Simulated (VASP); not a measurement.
# MgCd2S3 (I-4m2) in VASP: notebook, part 2 of 3

VASP 6.6.1. Earlier steps stand in the parts before.

### Step 3. Single point, PBE

This run uses another cell than the first one, of 24.95 Å³/atom.

INCAR reads:

```
SYSTEM = MgCd2S3
PREC     = Accurate       ! precision mode
ENCUT    = 520            ! plane-wave cutoff, eV
EDIFF    = 1E-6           ! SCF threshold, eV
ISMEAR   = 0              ! smearing method
SIGMA    = 0.1            ! smearing width, eV
LREAL    = .FALSE.        ! projectors in reciprocal space
LASPH    = .TRUE.         ! aspherical terms in the spheres
NELM     = 100            ! most SCF steps
ALGO     = Normal         ! electronic algorithm
ISIF     = 2              ! what is computed and relaxed
LWAVE    = .FALSE.        ! write WAVECAR
LCHARG   = .TRUE.         ! write CHGCAR
GGA      = PE             ! functional
LELF     = .TRUE.         ! ELF
LVHAR    = .TRUE.       
NBANDS   = 31             ! bands
```

KPOINTS reads:

```
Automatic mesh
0
G
  6 6 6
  0 0 0
```

POSCAR reads:

```
MgCd2S3
1.0
   -2.0692688783      2.0692688783      8.7417948628
    2.0692688783     -2.0692688783      8.7417948628
    2.0692688783      2.0692688783     -8.7417948628
Mg Cd S
1 2 3
Direct
    0.0000000000      0.0000000000      0.0000000000
    0.3361530085      0.3361530085      0.0000000000
    0.6638469915      0.6638469915      0.0000000000
    0.2500000000      0.7500000000      0.5000000000
    0.5774675295      0.0774675295      0.5000000000
    0.9225324705      0.4225324705      0.5000000000
```

Potentials or basis: VASP PAW PBE potentials, release 64 (Mg, Cd, S).

Launch:

```sh
$ cat potpaw_PBE.64/Mg/POTCAR potpaw_PBE.64/Cd/POTCAR potpaw_PBE.64/S/POTCAR > POTCAR
$ mpirun -np 1 vasp_std > vasp.out
```

Wall time 5.8 min (1 thread of Intel Xeon 6975P-C (Granite Rapids), shared host); peak memory 0.72 GiB.

It converged, with:

```yaml
Free_energy: -20.7557 eV
Pressure: 0.3 GPa
Largest_force: 0.044 eV/Å
Band_gap_on_the_k_mesh: 1.66 eV
```

Forces in eV/Å, atoms in the order of the input:
```
Mg   0.000  0.000  0.000
Cd   0.000  0.000 -0.003
Cd   0.000  0.000  0.003
S    0.000  0.000  0.000
S    0.000  0.000 -0.044
S    0.000  0.000  0.044
```

Levels at points of the mesh, in eV from the valence-band top:
```csv
k point,band 19,band 20,band 21,band 22,band 23,band 24,band 25,band 26
"(0.00, 0.00, 0.00)",-1.10,-0.10,0.00,0.00,1.66,4.16,4.19,4.68
"(0.50, 0.00, 0.00)",-0.98,-0.60,-0.54,-0.45,3.36,4.08,4.99,6.19
"(0.50, 0.50, 0.00)",-1.79,-1.77,-1.55,-1.52,3.65,4.33,4.75,4.89
"(0.50, 0.50, 0.50)",-0.67,-0.67,-0.26,-0.26,2.89,3.40,3.81,4.75
```

A k mesh can miss the band edges.

### Step 4. Relaxation of cell and atoms, PBE

INCAR reads:

```
ALGO     = Normal         # electronic algorithm
EDIFF    = 1E-7           # SCF threshold, eV
EDIFFG   = -0.04          # ionic threshold
ENCUT    = 600            # plane-wave cutoff, eV
GGA      = PE             # functional
IBRION   = 2              # ionic algorithm
ISIF     = 3              # what is computed and relaxed
ISMEAR   = 0              # smearing method
LASPH    = True           # aspherical terms in the spheres
LCHARG   = False          # write CHGCAR
LREAL    = False          # projectors in reciprocal space
LWAVE    = False          # write WAVECAR
NELM     = 60             # most SCF steps
NSW      = 90             # ionic steps
PREC     = Accurate       # precision mode
SIGMA    = 0.1            # smearing width, eV
```

KPOINTS reads:

```
k-points
0
Gamma
  6 6 6
```

POSCAR reads:

```
MgCd2S3
1.0
   -2.0002748900      2.0002748900      8.4864476400
    2.0002748900     -2.0002748900      8.4864476400
    2.0002748900      2.0002748900     -8.4864476400
Mg Cd S
1 2 3
Direct
    0.0000000000      0.0000000000      0.0000000000
    0.3333333300      0.3333333300      0.0000000000
    0.6666666700      0.6666666700      0.0000000000
    0.2500000000      0.7500000000      0.5000000000
    0.5833333300      0.0833333300      0.5000000000
    0.9166666700      0.4166666700      0.5000000000
```

Potentials or basis: VASP PAW PBE potentials, release 64 (Mg, Cd, S).

Launch:

```sh
$ cat potpaw_PBE.64/Mg/POTCAR potpaw_PBE.64/Cd/POTCAR potpaw_PBE.64/S/POTCAR > POTCAR
$ mpirun -np 1 vasp_std > vasp.out
```

OUTCAR:

```text
EDIFF = 1E-7
   EDIFFG = -0.04
   ENCUT = 600
   GGA = PE
   IBRION = 2
   ISIF = 3
   ISMEAR = 0
   LASPH = True
   LREAL = False
   NELM = 60
   NSW = 90
   PREC = Accurate

 ion  position               nearest neighbor table
   1  0.000  0.000  0.000-   5 2.45   6 2.45   5 2.45   6 2.45
   2  0.333  0.333  0.000-   4 2.45   4 2.45   6 2.45   6 2.45
   3  0.667  0.667  0.000-   4 2.45   4 2.45   5 2.45   5 2.45
   4  0.250  0.750  0.500-   2 2.45   3 2.45   2 2.45   3 2.45
   5  0.583  0.083  0.500-   1 2.45   1 2.45   3 2.45   3 2.45
   6  0.917  0.417  0.500-   1 2.45   1 2.45   2 2.45   2 2.45

  LATTYP: Found a body centered tetragonal cell.
 ALAT       =     4.0005497800
 C/A-ratio  =     4.2426406903

  Lattice vectors:

 A1 = (  -2.0002748900,   2.0002748900,   8.4864476400)
 A2 = (   2.0002748900,  -2.0002748900,   8.4864476400)
 A3 = (   2.0002748900,   2.0002748900,  -8.4864476400)

Analysis of symmetry for initial positions (statically):
=====================================================================
 Subroutine PRICEL returns:
 Original cell was already a primitive cell.

 Routine SETGRP: Setting up the symmetry group for a
 body centered tetragonal supercell.

 Subroutine GETGRP returns: Found  8 space group operations
 (whereof  8 operations were pure point group operations)
 out of a pool of 16 trial point group operations.

The static configuration has the point symmetry D_2d.

Analysis of symmetry for dynamics (positions and initial velocities):
=====================================================================
 Subroutine PRICEL returns:
 Original cell was already a primitive cell.

 Routine SETGRP: Setting up the symmetry group for a
 body centered tetragonal supercell.

 Subroutine GETGRP returns: Found  8 space group operations
 (whereof  8 operations were pure point group operations)
 out of a pool of 16 trial point group operations.

The dynamic configuration has the point symmetry D_2d.

 Subroutine INISYM returns: Found  8 space group operations
 (whereof  8 operations are pure point group operations),
 and found     1 'primitive' translations

----------------------------------------------------------------------------------------

                                     Primitive cell

  volume of cell :     135.8205

  direct lattice vectors                    reciprocal lattice vectors
    -2.000274890  2.000274890  8.486447640     0.000000000  0.249965643  0.058917467
     2.000274890 -2.000274890  8.486447640     0.249965643  0.000000000  0.058917467
     2.000274890  2.000274890 -8.486447640     0.249965643  0.249965643  0.000000000

  length of vectors
     8.945501261  8.945501261  8.945501261     0.256815285  0.256815285  0.353504803

  position of ions in fractional coordinates (direct lattice)
     0.000000000  0.000000000  0.000000000
     0.333333330  0.333333330  0.000000000
     0.666666670  0.666666670  0.000000000
     0.250000000  0.750000000  0.500000000
     0.583333330  0.083333330  0.500000000
     0.916666670  0.416666670  0.500000000

[... 32 lines left out ...]

 Found     30 irreducible k-points:

 Following reciprocal coordinates:
            Coordinates               Weight
  0.000000  0.000000  0.000000      1.000000
  0.166667  0.000000 -0.000000      8.000000
  0.333333 -0.000000  0.000000      8.000000
  0.500000 -0.000000  0.000000      4.000000
  0.166667  0.166667  0.000000      8.000000
  0.333333  0.166667  0.000000     16.000000
[... 16 lines left out ...]
 -0.333333 -0.333333  0.166667      8.000000
 -0.166667 -0.333333  0.166667      8.000000
 [... further k-points ...]
   k-points           NKPTS =     30   k-points in BZ     NKDIM =     30   number of bands    NBANDS=     26
   number of dos      NEDOS =    301   number of ions     NIONS =      6
   total plane-waves  NPLWV = 373248
   dimension x,y,z NGX =    72 NGY =   72 NGZ =   72
   dimension x,y,z NGXF=   144 NGYF=  144 NGZF=  144
   ions per type =               1   2   3
   NGX,Y,Z   is equivalent  to a cutoff of  13.38, 13.38, 13.38 a.u.
   NGXF,Y,Z  is equivalent  to a cutoff of  26.76, 26.76, 26.76 a.u.
 SYSTEM =  unknown system
   PREC   = accura    normal or accurate (medium, high low for compatibility)
   ISTART =      0    job   : 0-new  1-cont  2-samecut
   ICHARG =      2    charge: 1-file 2-atom 10-const
   ISPIN  =      1    spin polarized calculation?
   LNONCOLLINEAR =      F non collinear calculations
   LSORBIT =      F    spin-orbit coupling
   LASPH  =      T    aspherical Exc in radial PAW
   ENCUT  =  600.0 eV  44.10 Ry    6.64 a.u.  17.87 17.87 17.87*2*pi/ulx,y,z
   NELM   =     60;   NELMIN=  2; NELMDL= -5     # of ELM steps
   EDIFF  = 0.1E-06   stopping-criterion for ELM
   LREAL  =      F    real-space projection
   EDIFFG = -.4E-01   stopping-criterion for IOM
   NSW    =     90    number of steps for IOM
   IBRION =      2    ionic relax: 0-MD 1-quasi-New 2-CG
   NFREE  =      1    steps in history (QN), initial steepest desc. (CG)
   ISIF   =      3    stress and relaxation
   ISYM   =      2    0-nonsym 1-usesym 2-fastsym
   POTIM  = 0.5000    time-step for ionic-motion
   TEBEG  =    0.0;   TEEND  =   0.0 temperature during run
   PSTRESS=    0.0 pullay stress
   NELECT =      44.0000    total number of electrons
   NUPDOWN=      -1.0000    fix difference up-down
   EMIN   =  10.00;   EMAX   =-10.00  energy-range for DOS
   EFERMI =   0.00;   METHOD = LEGACY
   ISMEAR =     0;   SIGMA  =   0.10  broadening in eV -4-tet -1-fermi 0-gaus
   EFERMI_NEDOS =   21; number of points for ismear=-14 and -15
   IALGO  =     38    algorithm
   IMIX   =      4    mixing-type and parameters
     AMIX     =   0.40;   BMIX     =  1.00
     AMIX_MAG =   1.60;   BMIX_MAG =  1.00
  volume/ion in A,a.u.               =      22.64       152.76
  Fermi-wavevector in a.u.,A,eV,Ry     =   1.124356  2.124725 17.200174  1.264177
  Thomas-Fermi vector in A             =   2.261028
   LORBIT       =      0    0 simple, 1 ext, 2 COOP (PROOUT), +10 PAW based schemes
   GGA     = PE    functional components
   LHFCALC =     F    Hartree Fock is set to
   AEXX    =    0.0000 exact exchange contribution
   IVDW    =     0    specifies the selected vdW correction
   LEPSILON=     F    determine dielectric tensor
   LRPA    =     F    only Hartree local field effects (RPA)
 conjugate gradient relaxation of ions
 non-spin polarized calculation
 Gauss-broadening in eV      SIGMA  =   0.10
  energy-cutoff  :      600.00
  volume of cell :      135.82
 maximum number of plane-waves:      4570
   NGX = 35   NGY = 35   NGZ = 35

--------------------------------------- Ionic step        1  -------------------------------------------

 number of electron      44.0000004 magnetization

 Free energy of the ion-electron system (eV)
  ---------------------------------------------------
  ext. energy  EPLUGINS =         0.00000000
  ---------------------------------------------------
  free energy    TOTEN  =       -20.35111120 eV

  energy without entropy =      -20.35111120  energy(sigma->0) =      -20.35111120

------------------------ aborting loop because EDIFF is reached ----------------------------------------

  FORCE on cell =-STRESS in cart. coord.  units (eV):
  Direction    XX          YY          ZZ          XY          YZ          ZX
  --------------------------------------------------------------------------------------
  -------------------------------------------------------------------------------------
  Total        6.3579952      6.3579952      6.2480826      0.0000000      0.0000000      0.0000000
  in kB       75.0007294     75.0007294     73.7041688      0.0000000      0.0000000      0.0000000
  external PRESSURE =      74.5685425 kB  Pullay stress =       0.0000000 kB
[... 227 lines left out ...]
--------------------------------------- Ionic step        7  -------------------------------------------

 number of electron      44.0000000 magnetization

 Free energy of the ion-electron system (eV)
  ---------------------------------------------------
  ext. energy  EPLUGINS =         0.00000000
  ---------------------------------------------------
  free energy    TOTEN  =       -20.75261627 eV

  energy without entropy =      -20.75261627  energy(sigma->0) =      -20.75261627

 E-fermi :   1.3853     XC(G=0):  -8.7273

 val. band max:        0.9466948482   @ k =   0.0000   0.0000   0.0000
 cond. band min:       2.5870451127   @ k =   0.0000   0.0000   0.0000
 fundamental gap:      1.6403502645
 Fermi energy:         1.3853081517

 k-point     1 :       0.0000    0.0000    0.0000
  band No.  band energies     occupation
      1     -10.8969      2.00000
      2     -10.5417      2.00000
      3     -10.2981      2.00000
      4      -6.3666      2.00000
      5      -6.3666      2.00000
      6      -6.3314      2.00000
[... 685 lines left out ...]
     25       5.3068      0.00000
     26       6.2277      0.00000

 [... further k-points ...]
[... 5 lines left out ...]
  --------------------------------------------------------------------------------------
  -------------------------------------------------------------------------------------
  Total       -0.1385670     -0.1385670     -0.2082486      0.0000000      0.0000000      0.0000000
  in kB       -1.4715054     -1.4715054     -2.2114846      0.0000000      0.0000000      0.0000000
  external PRESSURE =      -1.7181652 kB  Pullay stress =       0.0000000 kB
[... 21 lines left out ...]
  FREE ENERGIE OF THE ION-ELECTRON SYSTEM (eV)
  ---------------------------------------------------
  free  energy   TOTEN  =       -20.7526162748 eV

  energy  without entropy=      -20.7526162748  energy(sigma->0) =      -20.75261627

 reached required accuracy - stopping structural energy minimisation
```

Wall time 32 min (1 thread of Intel Xeon 6975P-C (Granite Rapids), shared host); peak memory 0.91 GiB.

What came out:

| Property | Result |
| --- | --- |
| Free energy | -20.7526 eV |
| Relaxed volume | 25.15 Å³/atom |
| Relaxed cell | a = 9.249 Å, b = 9.249 Å, c = 9.249 Å, α = 154.09°, β = 154.09°, γ = 36.97° |
| Space group after relaxing (to 0.1 Å) | I-4m2 (No. 119) |
| Energy gained by relaxing | 66.9 meV/atom |
| Ionic steps | 7 |
| Pressure after relaxing | -0.2 GPa |
| Largest force after relaxing | 0.038 eV/Å |
| Band gap on the k mesh | 1.64 eV |

Forces in eV/Å, atoms in the order of the input:
```
Mg   0.000  0.000  0.000
Cd   0.000  0.000  0.032
Cd   0.000  0.000 -0.032
S    0.000  0.000  0.000
S    0.000  0.000  0.038
S    0.000  0.000 -0.038
```

Step by step:
| step | energy change (eV) | largest force (eV/Å) | pressure (GPa) | volume (Å³) |
| --- | --- | --- | --- | --- |
| 1 | 0.0000 | 0.9646 | 7.46 | 135.82 |
| 2 | -0.3265 | 0.2454 | -2.16 | 157.60 |
| 3 | -0.3648 | 0.3908 | -0.24 | 151.61 |
| 4 | -0.3797 | 0.2702 | -0.13 | 151.16 |
| 5 | -0.3965 | 0.2082 | 0.20 | 149.90 |
| 6 | -0.4013 | 0.0693 | -0.09 | 150.66 |
| 7 | -0.4015 | 0.0382 | -0.17 | 150.87 |

Final structure:
```cif
data_structure
_symmetry_space_group_name_H-M 'P 1'
_symmetry_Int_Tables_number 1
_cell_length_a 9.2493
_cell_length_b 9.2493
_cell_length_c 9.2493
_cell_angle_alpha 154.090
_cell_angle_beta 154.090
_cell_angle_gamma 36.969
_cell_volume 150.87
loop_
_atom_site_label
_atom_site_type_symbol
_atom_site_fract_x
_atom_site_fract_y
_atom_site_fract_z
_atom_site_occupancy
Mg1 Mg 0.00000 0.00000 0.00000 1
Cd1 Cd 0.33616 0.33616 0.00000 1
Cd2 Cd 0.66384 0.66384 0.00000 1
S1 S 0.25000 0.75000 0.50000 1
S2 S 0.57695 0.07695 0.50000 1
S3 S 0.92305 0.42305 0.50000 1
```

Levels at points of the mesh, in eV from the valence-band top:
| k point | band 18 | band 19 | band 20 | band 21 | band 22 | band 23 | band 24 | band 25 | band 26 |
| --- | --- | --- | --- | --- | --- | --- | --- | --- | --- |
| (0.00, 0.00, 0.00) | -1.07 | -1.07 | -0.10 | 0.00 | 0.00 | 1.64 | 4.18 | 4.19 | 4.66 |
| (0.50, 0.00, 0.00) | -1.33 | -0.97 | -0.60 | -0.52 | -0.45 | 3.33 | 4.05 | 4.99 | 6.18 |
| (0.50, 0.50, 0.00) | -1.80 | -1.76 | -1.73 | -1.52 | -1.50 | 3.66 | 4.30 | 4.76 | 4.87 |
| (0.50, 0.50, 0.50) | -1.01 | -0.65 | -0.65 | -0.26 | -0.26 | 2.85 | 3.38 | 3.83 | 4.75 |

[end of part 2 of 3]
